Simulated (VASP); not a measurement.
# Y2Ge3 (P-6m2) in VASP: further runs, part 2 of 2

VASP 6.6.1.

## Step 4: Single point, r2SCAN+U

Contents of POSCAR:

```
Y2Ge3
1.0
    4.3924264328      0.0000000000      0.0000000000
   -2.1962132164      3.8039528751      0.0000000000
    0.0000000000      0.0000000000      7.1072950000
Y Ge
2 3
Direct
    0.0000000000      0.0000000000      0.2700710000
    0.0000000000      0.0000000000      0.7299290000
    0.6666666667      0.3333333333      0.0000000000
    0.6666666667      0.3333333333      0.5000000000
    0.3333333333      0.6666666667      0.0000000000
```

Contents of INCAR.step1:

```
SYSTEM = Y2Ge3
PREC     = Accurate       ! precision mode
ENCUT    = 520            ! plane-wave cutoff, eV
ISMEAR   = -1             ! smearing method
SIGMA    = 0.05           ! smearing width, eV
LREAL    = .False.        ! projectors in reciprocal space
LASPH    = .True.         ! aspherical terms in the spheres
NELM     = 150            ! most SCF steps
LMAXMIX  = 4              ! l up to which the mixer works
LDAU     = .True.         ! DFT+U
LDAUTYPE = 2            
LDAUL    = 2 -1           ! shell
LDAUU    = 2 0            ! U, eV
LDAUJ    = 0 0          
NBANDS   = 40             ! bands
GGA      = PE             ! functional
ALGO     = Normal         ! electronic algorithm
EDIFF    = 1E-4           ! SCF threshold, eV
LWAVE    = .True.         ! write WAVECAR
LCHARG   = .False.        ! write CHGCAR
```

Contents of INCAR.step2:

```
SYSTEM = Y2Ge3
PREC     = Accurate       ! precision mode
ENCUT    = 520            ! plane-wave cutoff, eV
EDIFF    = 1E-6           ! SCF threshold, eV
ISMEAR   = -1             ! smearing method
SIGMA    = 0.05           ! smearing width, eV
LREAL    = .False.        ! projectors in reciprocal space
LASPH    = .True.         ! aspherical terms in the spheres
NELM     = 150            ! most SCF steps
ALGO     = Normal         ! electronic algorithm
ISIF     = 2              ! what is computed and relaxed
LWAVE    = .False.        ! write WAVECAR
LCHARG   = .False.        ! write CHGCAR
LMAXMIX  = 4              ! l up to which the mixer works
LDAU     = .True.         ! DFT+U
LDAUTYPE = 2            
LDAUL    = 2 -1           ! shell
LDAUU    = 2 0            ! U, eV
LDAUJ    = 0 0          
LDAUPRINT= 1            
METAGGA  = R2SCAN         ! meta-GGA
LMIXTAU  = .True.       
NBANDS   = 40             ! bands
ISTART   = 1
```

Contents of KPOINTS:

```
regular mesh
0
Gamma
  7 7 4
  0 0 0
```

Potentials or basis: VASP PAW PBE potentials, release 64 (Y_sv, Ge_d).

Command:

```bash
$ cat potpaw_PBE.64/Y_sv/POTCAR potpaw_PBE.64/Ge_d/POTCAR > POTCAR
$ cp INCAR.step1 INCAR
$ mpirun -np 1 vasp_std > vasp.out
$ cp INCAR.step2 INCAR
$ mpirun -np 1 vasp_std > vasp.out
```

OUTCAR:

```text
SYSTEM = Y2Ge3
   PREC = Accurate
   ENCUT = 520
   EDIFF = 1E-6
   ISMEAR = -1
   LREAL = .False.
   LASPH = .True.
   NELM = 150
   ISIF = 2
   METAGGA = R2SCAN
   ISTART = 1

 ion  position               nearest neighbor table
   1  0.000  0.000  0.270-   4 3.02   4 3.02   4 3.02   5 3.18   3 3.18   3 3.18   5 3.18   5 3.18
                             3 3.18   2 3.27   2 3.84
   2  0.000  0.000  0.730-   4 3.02   4 3.02   4 3.02   5 3.18   3 3.18   3 3.18   5 3.18   5 3.18
                             3 3.18   1 3.27   1 3.84
   3  0.667  0.333  0.000-   5 2.54   5 2.54   5 2.54   1 3.18   2 3.18   1 3.18   2 3.18   1 3.18
                             2 3.18
   4  0.667  0.333  0.500-   1 3.02   2 3.02   1 3.02   2 3.02   1 3.02   2 3.02
   5  0.333  0.667  0.000-   3 2.54   3 2.54   3 2.54   1 3.18   2 3.18   2 3.18   1 3.18   2 3.18
                             1 3.18

  LATTYP: Found a hexagonal cell.
 ALAT       =     4.3924264328
 C/A-ratio  =     1.6180794622

  Lattice vectors:

 A1 = (   4.3924264328,   0.0000000000,   0.0000000000)
 A2 = (  -2.1962132164,   3.8039528751,   0.0000000000)
 A3 = (   0.0000000000,   0.0000000000,   7.1072950000)

Analysis of symmetry for initial positions (statically):
=====================================================================
 Subroutine PRICEL returns:
 Original cell was already a primitive cell.

 Routine SETGRP: Setting up the symmetry group for a
 hexagonal supercell.

 Subroutine GETGRP returns: Found 12 space group operations
 (whereof 12 operations were pure point group operations)
 out of a pool of 24 trial point group operations.

The static configuration has the point symmetry D_3h.

Analysis of symmetry for dynamics (positions and initial velocities):
=====================================================================
 Subroutine PRICEL returns:
 Original cell was already a primitive cell.

 Routine SETGRP: Setting up the symmetry group for a
 hexagonal supercell.

 Subroutine GETGRP returns: Found 12 space group operations
 (whereof 12 operations were pure point group operations)
 out of a pool of 24 trial point group operations.

The dynamic configuration has the point symmetry D_3h.

 Subroutine INISYM returns: Found 12 space group operations
 (whereof 12 operations are pure point group operations),
 and found     1 'primitive' translations

----------------------------------------------------------------------------------------

                                     Primitive cell

  volume of cell :     118.7528

  direct lattice vectors                    reciprocal lattice vectors
[... 159 lines left out ...]
  o =  0.0550  v =  0.0000  0.0000  0.0000  0.0000  0.0000  0.0000 -0.5081 -0.0000 -0.0000  0.8613      0.0000  0.0000  0.0000  0.0000  0.0000  0.0000  0.0000  0.0000  0.0000  0.0000
  o =  0.0699  v = -0.0000  0.0000 -1.0000  0.0000 -0.0000  0.0000  0.0000  0.0000  0.0000  0.0000      0.0000  0.0000  0.0000  0.0000  0.0000  0.0000  0.0000  0.0000  0.0000  0.0000
  o =  0.0699  v =  0.0000  0.0000  0.0000  0.0000  0.0000 -0.0000  0.0000 -1.0000  0.0000 -0.0000      0.0000  0.0000  0.0000  0.0000  0.0000  0.0000  0.0000  0.0000  0.0000  0.0000
  o =  0.1216  v =  0.0000  0.0000  0.0000  0.0000  0.0000  0.5081 -0.0000  0.0000  0.8613  0.0000      0.0000  0.0000  0.0000  0.0000  0.0000  0.0000  0.0000  0.0000  0.0000  0.0000
  o =  0.1216  v =  0.5081 -0.0000  0.0000  0.8613  0.0000  0.0000  0.0000  0.0000  0.0000  0.0000      0.0000  0.0000  0.0000  0.0000  0.0000  0.0000  0.0000  0.0000  0.0000  0.0000
  o =  0.1216  v =  0.0000  0.8613  0.0000  0.0000  0.5081  0.0000  0.0000  0.0000  0.0000  0.0000      0.0000  0.0000  0.0000  0.0000  0.0000  0.0000  0.0000  0.0000  0.0000  0.0000
  o =  0.1216  v =  0.0000  0.0000  0.0000  0.0000  0.0000  0.0000  0.8613  0.0000  0.0000  0.5081      0.0000  0.0000  0.0000  0.0000  0.0000  0.0000  0.0000  0.0000  0.0000  0.0000

atom =   2  type =  1  l = 2

 onsite density matrix

spin component  1

  0.0722  0.0000  0.0000 -0.0292  0.0000
  0.0000  0.1044 -0.0000  0.0000 -0.0292
  0.0000 -0.0000  0.0699  0.0000  0.0000
 -0.0292  0.0000  0.0000  0.1044 -0.0000
  0.0000 -0.0292  0.0000 -0.0000  0.0722

spin component  2

  0.0722  0.0000  0.0000 -0.0292  0.0000
  0.0000  0.1044 -0.0000  0.0000 -0.0292
  0.0000 -0.0000  0.0699  0.0000  0.0000
 -0.0292  0.0000  0.0000  0.1044 -0.0000
  0.0000 -0.0292  0.0000 -0.0000  0.0722

 occupancies and eigenvectors

  o =  0.0550  v = -0.8613  0.0000  0.0000 -0.5081  0.0000  0.0000  0.0000  0.0000  0.0000  0.0000      0.0000  0.0000  0.0000  0.0000  0.0000  0.0000  0.0000  0.0000  0.0000  0.0000
  o =  0.0550  v =  0.0000  0.0000  0.0000  0.0000  0.0000 -0.8613  0.0000  0.0000 -0.5081  0.0000      0.0000  0.0000  0.0000  0.0000  0.0000  0.0000  0.0000  0.0000  0.0000  0.0000
  o =  0.0550  v =  0.0000 -0.5081  0.0000 -0.0000 -0.8613  0.0000  0.0000  0.0000  0.0000  0.0000      0.0000  0.0000  0.0000  0.0000  0.0000  0.0000  0.0000  0.0000  0.0000  0.0000
  o =  0.0550  v =  0.0000  0.0000  0.0000  0.0000  0.0000  0.0000 -0.5081  0.0000 -0.0000 -0.8613      0.0000  0.0000  0.0000  0.0000  0.0000  0.0000  0.0000  0.0000  0.0000  0.0000
  o =  0.0699  v =  0.0000  0.0000  0.0000  0.0000  0.0000  0.0000 -0.0000 -1.0000 -0.0000 -0.0000      0.0000  0.0000  0.0000  0.0000  0.0000  0.0000  0.0000  0.0000  0.0000  0.0000
  o =  0.0699  v =  0.0000 -0.0000 -1.0000 -0.0000 -0.0000  0.0000  0.0000  0.0000  0.0000  0.0000      0.0000  0.0000  0.0000  0.0000  0.0000  0.0000  0.0000  0.0000  0.0000  0.0000
  o =  0.1216  v = -0.5081  0.0000 -0.0000  0.8613 -0.0000  0.0000  0.0000  0.0000  0.0000  0.0000      0.0000  0.0000  0.0000  0.0000  0.0000  0.0000  0.0000  0.0000  0.0000  0.0000
  o =  0.1216  v =  0.0000  0.0000  0.0000  0.0000  0.0000 -0.5081  0.0000 -0.0000  0.8613 -0.0000      0.0000  0.0000  0.0000  0.0000  0.0000  0.0000  0.0000  0.0000  0.0000  0.0000
  o =  0.1216  v =  0.0000 -0.8613  0.0000  0.0000  0.5081  0.0000  0.0000  0.0000  0.0000  0.0000      0.0000  0.0000  0.0000  0.0000  0.0000  0.0000  0.0000  0.0000  0.0000  0.0000
  o =  0.1216  v =  0.0000  0.0000  0.0000  0.0000  0.0000  0.0000 -0.8613  0.0000  0.0000  0.5081      0.0000  0.0000  0.0000  0.0000  0.0000  0.0000  0.0000  0.0000  0.0000  0.0000

 number of electron      63.9999992 magnetization

 Free energy of the ion-electron system (eV)
  ---------------------------------------------------
  ext. energy  EPLUGINS =         0.00000000
  ---------------------------------------------------
  free energy    TOTEN  =       -83.40945681 eV

  energy without entropy =      -83.40150270  energy(sigma->0) =      -83.40547975

 E-fermi :   4.7717     XC(G=0): -11.0822

 val. band max:        4.7117243812   @ k =   0.4286   0.1429   0.5000
 cond. band min:       4.8579262341   @ k =   0.1429   0.0000   0.0000
 fundamental gap:      0.1462018529
 Fermi energy:         4.7716754840

 k-point     1 :       0.0000    0.0000    0.0000
  band No.  band energies     occupation
      1     -39.9463      2.00000
      2     -39.9079      2.00000
      3     -20.5867      2.00000
      4     -20.5867      2.00000
      5     -20.5645      2.00000
      6     -20.5543      2.00000
[... 1021 lines left out ...]
     39       9.2611      0.00000
     40       9.3454      0.00000

------------------------ aborting loop because EDIFF is reached ----------------------------------------

  FORCE on cell =-STRESS in cart. coord.  units (eV):
  Direction    XX          YY          ZZ          XY          YZ          ZX
  --------------------------------------------------------------------------------------
  -------------------------------------------------------------------------------------
  Total        1.0892370      1.0892370      2.0877813      0.0000000      0.0000000     -0.0000000
  in kB       14.6956565     14.6956565     28.1677152      0.0000000      0.0000000     -0.0000000
  external PRESSURE =      19.1863428 kB  Pullay stress =       0.0000000 kB

 VOLUME and BASIS-vectors are now :
 -----------------------------------------------------------------------------
  energy-cutoff  :      520.00
  volume of cell :      118.75
      direct lattice vectors                 reciprocal lattice vectors
     4.392426433  0.000000000  0.000000000     0.227664598  0.131442217  0.000000000
    -2.196213216  3.803952875  0.000000000     0.000000000  0.262884434  0.000000000
     0.000000000  0.000000000  7.107295000     0.000000000  0.000000000  0.140700506

 POSITION                                       TOTAL-FORCE (eV/Angst)
 -----------------------------------------------------------------------------------
      0.00000      0.00000      1.91947         0.000000     -0.000000     -0.189109
      0.00000      0.00000      5.18782         0.000000     -0.000000      0.189109
      2.19621      1.26798      0.00000         0.000000     -0.000000      0.000000
      2.19621      1.26798      3.55365        -0.000000      0.000000      0.000000
     -0.00000      2.53597      0.00000        -0.000000     -0.000000      0.000000
 -----------------------------------------------------------------------------------
    total drift:                               -0.000001      0.000000      0.000000

  FREE ENERGIE OF THE ION-ELECTRON SYSTEM (eV)
  ---------------------------------------------------
  free  energy   TOTEN  =       -83.4094568089 eV

  energy  without entropy=      -83.4015026955  energy(sigma->0) =      -83.40547975
```

It took 4.7 min on 1 thread of Intel Xeon 6975P-C (Granite Rapids), shared host; peak memory 0.34 GiB.

Results:

```
Free energy            : -83.4095 eV
Pressure               : 1.9 GPa
Largest force          : 0.189 eV/Å
Band gap on the k mesh : zero (bands 32 and 33 overlap by 1.56 eV)
```

Forces on the atoms (eV/Å):
```
Y    0.000  0.000 -0.189
Y    0.000  0.000  0.189
Ge   0.000  0.000  0.000
Ge   0.000  0.000  0.000
Ge   0.000  0.000  0.000
```

Eigenvalues of the final occupation matrices:
| site | spin | trace | eigenvalues |
| --- | --- | --- | --- |
| site 1 d | 1 | 0.42 | 0.05 0.05 0.07 0.12 0.12 |
| site 1 d | 2 | 0.42 | 0.05 0.05 0.07 0.12 0.12 |
| site 2 d | 1 | 0.42 | 0.05 0.05 0.07 0.12 0.12 |
| site 2 d | 2 | 0.42 | 0.05 0.05 0.07 0.12 0.12 |

Caveat: the PAW data sets were made with another functional, which shifts forces and pressure a little; U without spin polarisation on a metal has little footing; the U is typed as a test and isn't derived for this compound.

## Step 5: Overview

| level | U | gap on the mesh (eV) | pressure (GPa) | largest force (eV/Å) |
| --- | --- | --- | --- | --- |
| r2SCAN | - | none | -0.6 | 0.14 |
| r2SCAN+U | Y d U = 1.0 eV | none | 0.6 | 0.16 |
| r2SCAN+U | Y d U = 2.0 eV | none | 1.9 | 0.19 |

Alike in all rows: task single point; potentials or basis VASP PAW PBE potentials, release 64 (Y_sv, Ge_d); no spin polarisation; cell as given; k mesh 7 × 7 × 4; cutoff (eV) 520; smearing fermi-dirac 0.05 eV.

The pressure there spans -0.6 GPa (r2SCAN) to 1.9 GPa (r2SCAN+U); a positive pressure means that this level wants a larger cell, a negative one a smaller.

Caveats: the PAW data sets were made with another functional, which shifts forces and pressure a little; U without spin polarisation on a metal has little footing (at least some runs); the U is typed as a test and isn't derived for this compound (at least some runs).

Absolute energies hang on the potentials; compare differences alone.

The gap in the log of VASP goes by the Fermi energy; the results here count the filled bands.